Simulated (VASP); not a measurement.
# InP (zinc blende type) in VASP: a series of runs

The runs below take InP (zinc blende type) through single point, with PBE, r2SCAN.

Program: VASP 6.6.1. These are calculated values, not measurements. Logs are shortened: lines on timing, memory, paths and dates and some standing lists are left out, and cuts for length are marked.

## (1) The cell of the first run

The structure is cubic, space group F-43m (No. 216). Conventional cell: a = 5.960 Å, b = 5.960 Å, c = 5.960 Å, α = 90.00°, β = 90.00°, γ = 90.00°. In (site symmetry -43m) has 4 P at 2.58 Å within 3.4 Å. P (site symmetry -43m) has 4 In at 2.58 Å within 3.4 Å.

## (2) Single point, PBE

INCAR reads:

```
SYSTEM = InP
PREC = Accurate
ENCUT = 520
EDIFF = 1E-6
ISMEAR = -1
SIGMA = 0.02
LREAL = .FALSE.
LASPH = .TRUE.
NELM = 100
ALGO = Normal
ISIF = 2
LWAVE = .FALSE.
LCHARG = .TRUE.
GGA = PE
LELF = .TRUE.
LVHAR = .TRUE.
NBANDS = 16
```

KPOINTS reads:

```
Automatic mesh
0
G
  6 6 6
  0 0 0
```

POSCAR reads:

```
InP
1.0
    0.0000000000      2.9800000000      2.9800000000
    2.9800000000      0.0000000000      2.9800000000
    2.9800000000      2.9800000000      0.0000000000
In P
1 1
Direct
    0.0000000000      0.0000000000      0.0000000000
    0.2500000000      0.2500000000      0.2500000000
```

Potentials or basis: VASP PAW PBE potentials, release 64 (In_d, P).

Command:

```
$ cat potpaw_PBE.64/In_d/POTCAR potpaw_PBE.64/P/POTCAR > POTCAR
$ mpirun -np 1 vasp_std > vasp.out
```

OUTCAR:

```text
SYSTEM = InP
   PREC = Accurate
   ENCUT = 520
   EDIFF = 1E-6
   ISMEAR = -1
   LREAL = .FALSE.
   LASPH = .TRUE.
   NELM = 100
   ISIF = 2
   GGA = PE

 ion  position               nearest neighbor table
   1  0.000  0.000  0.000-   2 2.58   2 2.58   2 2.58   2 2.58
   2  0.250  0.250  0.250-   1 2.58   1 2.58   1 2.58   1 2.58

  LATTYP: Found a face centered cubic cell.
 ALAT       =     5.9600000000

  Lattice vectors:

 A1 = (   0.0000000000,   2.9800000000,   2.9800000000)
 A2 = (   2.9800000000,   0.0000000000,   2.9800000000)
 A3 = (   2.9800000000,   2.9800000000,   0.0000000000)

Analysis of symmetry for initial positions (statically):
=====================================================================
 Subroutine PRICEL returns:
 Original cell was already a primitive cell.

 Routine SETGRP: Setting up the symmetry group for a
 face centered cubic supercell.

 Subroutine GETGRP returns: Found 24 space group operations
 (whereof 24 operations were pure point group operations)
 out of a pool of 48 trial point group operations.

The static configuration has the point symmetry T_d .

Analysis of symmetry for dynamics (positions and initial velocities):
=====================================================================
 Subroutine PRICEL returns:
 Original cell was already a primitive cell.

 Routine SETGRP: Setting up the symmetry group for a
 face centered cubic supercell.

 Subroutine GETGRP returns: Found 24 space group operations
 (whereof 24 operations were pure point group operations)
 out of a pool of 48 trial point group operations.

The dynamic configuration has the point symmetry T_d .

 Subroutine INISYM returns: Found 24 space group operations
 (whereof 24 operations are pure point group operations),
 and found     1 'primitive' translations

----------------------------------------------------------------------------------------

                                     Primitive cell

  volume of cell :      52.9272

  direct lattice vectors                    reciprocal lattice vectors
     0.000000000  2.980000000  2.980000000    -0.167785235  0.167785235  0.167785235
     2.980000000  0.000000000  2.980000000     0.167785235 -0.167785235  0.167785235
     2.980000000  2.980000000  0.000000000     0.167785235  0.167785235 -0.167785235

  length of vectors
     4.214356416  4.214356416  4.214356416     0.290612552  0.290612552  0.290612552

  position of ions in fractional coordinates (direct lattice)
     0.000000000  0.000000000  0.000000000
     0.250000000  0.250000000  0.250000000

  ion indices of the primitive-cell ions
   primitive index   ion index
                 1           1
                 2           2

----------------------------------------------------------------------------------------

 KPOINTS: Automatic mesh

Automatic generation of k-mesh.
 Grid dimensions read from file:
 generate k-points for:    6    6    6

 Generating k-lattice:

  Cartesian coordinates                     Fractional coordinates (reciprocal lattice)
    -0.027964206  0.027964206  0.027964206     0.166666667  0.000000000  0.000000000
     0.027964206 -0.027964206  0.027964206     0.000000000  0.166666667  0.000000000
     0.027964206  0.027964206 -0.027964206     0.000000000  0.000000000  0.166666667

  Length of vectors
     0.048435425  0.048435425  0.048435425

  Shift w.r.t. Gamma in fractional coordinates (k-lattice)
     0.000000000  0.000000000  0.000000000

 Subroutine IBZKPT returns following result:
 ===========================================

 Found     16 irreducible k-points:

 Following reciprocal coordinates:
            Coordinates               Weight
  0.000000  0.000000  0.000000      1.000000
  0.166667  0.000000  0.000000      8.000000
  0.333333  0.000000  0.000000      8.000000
  0.500000  0.000000  0.000000      4.000000
  0.166667  0.166667  0.000000      6.000000
  0.333333  0.166667  0.000000     24.000000
[... 8 lines left out ...]
 -0.333333  0.333333  0.166667     24.000000
 -0.333333  0.500000  0.166667     12.000000
   k-points           NKPTS =     16   k-points in BZ     NKDIM =     16   number of bands    NBANDS=     16
   number of dos      NEDOS =    301   number of ions     NIONS =      2
   total plane-waves  NPLWV =  32768
   dimension x,y,z NGX =    32 NGY =   32 NGZ =   32
   dimension x,y,z NGXF=    64 NGYF=   64 NGZF=   64
   ions per type =               1   1
   NGX,Y,Z   is equivalent  to a cutoff of  12.62, 12.62, 12.62 a.u.
   NGXF,Y,Z  is equivalent  to a cutoff of  25.25, 25.25, 25.25 a.u.
 SYSTEM =  InP
   PREC   = accura    normal or accurate (medium, high low for compatibility)
   ISTART =      0    job   : 0-new  1-cont  2-samecut
   ICHARG =      2    charge: 1-file 2-atom 10-const
   ISPIN  =      1    spin polarized calculation?
   LNONCOLLINEAR =      F non collinear calculations
   LSORBIT =      F    spin-orbit coupling
   LASPH  =      T    aspherical Exc in radial PAW
   ENCUT  =  520.0 eV  38.22 Ry    6.18 a.u.   7.84  7.84  7.84*2*pi/ulx,y,z
   NELM   =    100;   NELMIN=  2; NELMDL= -5     # of ELM steps
   EDIFF  = 0.1E-05   stopping-criterion for ELM
   LREAL  =      F    real-space projection
   EDIFFG = 0.1E-04   stopping-criterion for IOM
   NSW    =      0    number of steps for IOM
   IBRION =     -1    ionic relax: 0-MD 1-quasi-New 2-CG
   NFREE  =      0    steps in history (QN), initial steepest desc. (CG)
   ISIF   =      2    stress and relaxation
   ISYM   =      2    0-nonsym 1-usesym 2-fastsym
   POTIM  = 0.5000    time-step for ionic-motion
   TEBEG  =    0.0;   TEEND  =   0.0 temperature during run
   PSTRESS=    0.0 pullay stress
   NELECT =      18.0000    total number of electrons
   NUPDOWN=      -1.0000    fix difference up-down
   EMIN   =  10.00;   EMAX   =-10.00  energy-range for DOS
   EFERMI =   0.00;   METHOD = LEGACY
   ISMEAR =    -1;   SIGMA  =   0.02  broadening in eV -4-tet -1-fermi 0-gaus
   EFERMI_NEDOS =   21; number of points for ismear=-14 and -15
   IALGO  =     38    algorithm
   IMIX   =      4    mixing-type and parameters
     AMIX     =   0.40;   BMIX     =  1.00
     AMIX_MAG =   1.60;   BMIX_MAG =  1.00
  volume/ion in A,a.u.               =      26.46       178.59
  Fermi-wavevector in a.u.,A,eV,Ry     =   1.142719  2.159426 17.766575  1.305806
  Thomas-Fermi vector in A             =   2.279416
   LORBIT       =      0    0 simple, 1 ext, 2 COOP (PROOUT), +10 PAW based schemes
   GGA     = PE    functional components
   LHFCALC =     F    Hartree Fock is set to
   AEXX    =    0.0000 exact exchange contribution
   IVDW    =     0    specifies the selected vdW correction
   LEPSILON=     F    determine dielectric tensor
   LRPA    =     F    only Hartree local field effects (RPA)
 non-spin polarized calculation
  energy-cutoff  :      520.00
  volume of cell :       52.93
 maximum number of plane-waves:      1458
   NGX = 15   NGY = 15   NGZ = 15

 number of electron      18.0000005 magnetization

 Free energy of the ion-electron system (eV)
  ---------------------------------------------------
  ext. energy  EPLUGINS =         0.00000000
  ---------------------------------------------------
  free energy    TOTEN  =        -8.39542973 eV

  energy without entropy =       -8.39542958  energy(sigma->0) =       -8.39542966

 E-fermi :   4.8894     XC(G=0):  -9.0594

 val. band max:        4.6608455156   @ k =   0.0000   0.0000   0.0000
 cond. band min:       5.0959372872   @ k =   0.0000   0.0000   0.0000
 fundamental gap:      0.4350917716
 Fermi energy:         4.8893745568

 k-point     1 :       0.0000    0.0000    0.0000
  band No.  band energies     occupation
      1      -9.4425      2.00000
      2      -9.4425      2.00000
      3      -9.4425      2.00000
      4      -9.3144      2.00000
      5      -9.3144      2.00000
      6      -6.5250      2.00000
[... 8 lines left out ...]
     15      14.0256      0.00000
     16      14.0256      0.00000

 k-point     2 :       0.1667    0.0000    0.0000
  band No.  band energies     occupation
      1      -9.4679      2.00000
      2      -9.4320      2.00000
      3      -9.4320      2.00000
      4      -9.3139      2.00000
      5      -9.3139      2.00000
      6      -6.2365      2.00000
[... 8 lines left out ...]
     15      13.2344      0.00000
     16      13.9677      0.00000

 k-point     3 :       0.3333    0.0000    0.0000
  band No.  band energies     occupation
      1      -9.5161      2.00000
      2      -9.4154      2.00000
      3      -9.4154      2.00000
      4      -9.3085      2.00000
      5      -9.3085      2.00000
      6      -5.4974      2.00000
[... 8 lines left out ...]
     15      13.6806      0.00000
     16      13.6806      0.00000

 k-point     4 :       0.5000    0.0000    0.0000
  band No.  band energies     occupation
      1      -9.5391      2.00000
      2      -9.4097      2.00000
      3      -9.4097      2.00000
      4      -9.3030      2.00000
      5      -9.3030      2.00000
      6      -4.9606      2.00000
[... 8 lines left out ...]
     15      15.1773      0.00000
     16      15.1773      0.00000

 k-point     5 :       0.1667    0.1667    0.0000
  band No.  band energies     occupation
      1      -9.4868      2.00000
      2      -9.4213      2.00000
      3      -9.4213      2.00000
      4      -9.3231      2.00000
      5      -9.3071      2.00000
      6      -6.1411      2.00000
[... 8 lines left out ...]
     15      14.2787      0.00000
     16      14.8729      0.00000

 k-point     6 :       0.3333    0.1667    0.0000
  band No.  band energies     occupation
      1      -9.5249      2.00000
      2      -9.4063      2.00000
      3      -9.4020      2.00000
      4      -9.3268      2.00000
      5      -9.3006      2.00000
      6      -5.5432      2.00000
[... 8 lines left out ...]
     15      14.5357      0.00000
     16      15.2576      0.00000

 k-point     7 :       0.5000    0.1667    0.0000
  band No.  band energies     occupation
      1      -9.5465      2.00000
      2      -9.4027      2.00000
      3      -9.3946      2.00000
      4      -9.3173      2.00000
      5      -9.3002      2.00000
      6      -4.8490      2.00000
[... 8 lines left out ...]
     15      15.2292      0.00000
     16      15.4440      0.00000

 k-point     8 :      -0.3333    0.1667    0.0000
  band No.  band energies     occupation
      1      -9.5362      2.00000
      2      -9.4054      2.00000
      3      -9.4010      2.00000
      4      -9.3117      2.00000
      5      -9.3079      2.00000
      6      -5.0414      2.00000
[... 8 lines left out ...]
     15      14.5286      0.00000
     16      15.6438      0.00000

 k-point     9 :      -0.1667    0.1667    0.0000
  band No.  band energies     occupation
      1      -9.5009      2.00000
      2      -9.4198      2.00000
      3      -9.4149      2.00000
      4      -9.3185      2.00000
      5      -9.3079      2.00000
      6      -5.7912      2.00000
[... 8 lines left out ...]
     15      13.9812      0.00000
     16      15.3610      0.00000

 k-point    10 :       0.3333    0.3333    0.0000
  band No.  band energies     occupation
      1      -9.5633      2.00000
      2      -9.3775      2.00000
      3      -9.3775      2.00000
      4      -9.3441      2.00000
      5      -9.2923      2.00000
      6      -5.1445      2.00000
[... 8 lines left out ...]
     15      14.9288      0.00000
     16      17.6681      0.00000

 k-point    11 :       0.5000    0.3333    0.0000
  band No.  band energies     occupation
      1      -9.5776      2.00000
      2      -9.3746      2.00000
      3      -9.3668      2.00000
      4      -9.3425      2.00000
      5      -9.2916      2.00000
      6      -4.5594      2.00000
[... 8 lines left out ...]
     15      15.4021      0.00000
     16      16.4115      0.00000

 k-point    12 :      -0.3333    0.3333    0.0000
  band No.  band energies     occupation
      1      -9.5607      2.00000
      2      -9.3911      2.00000
      3      -9.3760      2.00000
      4      -9.3255      2.00000
      5      -9.3041      2.00000
      6      -4.4994      2.00000
[... 8 lines left out ...]
     15      13.7883      0.00000
     16      17.5716      0.00000

 k-point    13 :       0.5000    0.5000    0.0000
  band No.  band energies     occupation
      1      -9.5975      2.00000
      2      -9.3556      2.00000
      3      -9.3550      2.00000
      4      -9.3550      2.00000
      5      -9.2850      2.00000
      6      -4.3624      2.00000
[... 8 lines left out ...]
     15      15.3878      0.00000
     16      16.3148      0.00000

 k-point    14 :       0.5000    0.3333    0.1667
  band No.  band energies     occupation
      1      -9.5515      2.00000
      2      -9.3967      2.00000
      3      -9.3812      2.00000
      4      -9.3300      2.00000
      5      -9.2989      2.00000
      6      -4.9230      2.00000
[... 8 lines left out ...]
     15      15.5208      0.00000
     16      16.1872      0.00000

 k-point    15 :      -0.3333    0.3333    0.1667
  band No.  band energies     occupation
      1      -9.5597      2.00000
      2      -9.3972      2.00000
      3      -9.3721      2.00000
      4      -9.3254      2.00000
      5      -9.3029      2.00000
      6      -4.4987      2.00000
[... 8 lines left out ...]
     15      15.5456      0.00000
     16      16.0100      0.00000

 k-point    16 :      -0.3333    0.5000    0.1667
  band No.  band energies     occupation
      1      -9.5766      2.00000
      2      -9.3820      2.00000
      3      -9.3609      2.00000
      4      -9.3375      2.00000
      5      -9.2959      2.00000
      6      -4.3155      2.00000
[... 8 lines left out ...]
     15      15.7293      0.00000
     16      16.3933      0.00000

------------------------ aborting loop because EDIFF is reached ----------------------------------------

  FORCE on cell =-STRESS in cart. coord.  units (eV):
  Direction    XX          YY          ZZ          XY          YZ          ZX
  --------------------------------------------------------------------------------------
  -------------------------------------------------------------------------------------
  Total       -0.0278092     -0.0278092     -0.0278092      0.0000000      0.0000000     -0.0000000
  in kB       -0.8418224     -0.8418224     -0.8418224      0.0000000      0.0000000     -0.0000000
  external PRESSURE =      -0.8418224 kB  Pullay stress =       0.0000000 kB

 VOLUME and BASIS-vectors are now :
 -----------------------------------------------------------------------------
  energy-cutoff  :      520.00
  volume of cell :       52.93
      direct lattice vectors                 reciprocal lattice vectors
     0.000000000  2.980000000  2.980000000    -0.167785235  0.167785235  0.167785235
     2.980000000  0.000000000  2.980000000     0.167785235 -0.167785235  0.167785235
     2.980000000  2.980000000  0.000000000     0.167785235  0.167785235 -0.167785235

 POSITION                                       TOTAL-FORCE (eV/Angst)
 -----------------------------------------------------------------------------------
      0.00000      0.00000      0.00000         0.000000      0.000000      0.000000
      1.49000      1.49000      1.49000        -0.000000     -0.000000     -0.000000
 -----------------------------------------------------------------------------------
    total drift:                               -0.000000     -0.000000     -0.000000

  FREE ENERGIE OF THE ION-ELECTRON SYSTEM (eV)
  ---------------------------------------------------
  free  energy   TOTEN  =        -8.3954297280 eV

  energy  without entropy=       -8.3954295841  energy(sigma->0) =       -8.39542966
```

It took 6.3 s on 1 thread of Intel Xeon 6975P-C (Granite Rapids), shared host; peak memory 0.17 GiB.

What came out:

| Item | Value |
| --- | --- |
| Free energy | -8.3954 eV |
| Pressure | -0.1 GPa |
| Band gap on the k mesh | 0.44 eV, direct |

Levels at points of the mesh, in eV from the valence-band top:
```tsv
k point	band 5	band 6	band 7	band 8	band 9	band 10	band 11	band 12	band 13	band 14
(0.00, 0.00, 0.00)	-13.98	-11.19	0.00	0.00	0.00	0.44	4.08	4.08	4.08	8.35
(0.50, 0.00, 0.00)	-13.96	-9.62	-5.48	-0.90	-0.90	1.38	4.80	4.80	6.99	9.25
(0.50, 0.50, 0.00)	-13.95	-9.02	-5.54	-2.16	-2.16	1.84	2.26	8.91	9.26	9.26
```

Caveat: spin-orbit coupling is left out, which moves the levels of the heavy elements.

(Continued in part 2 of 2.)
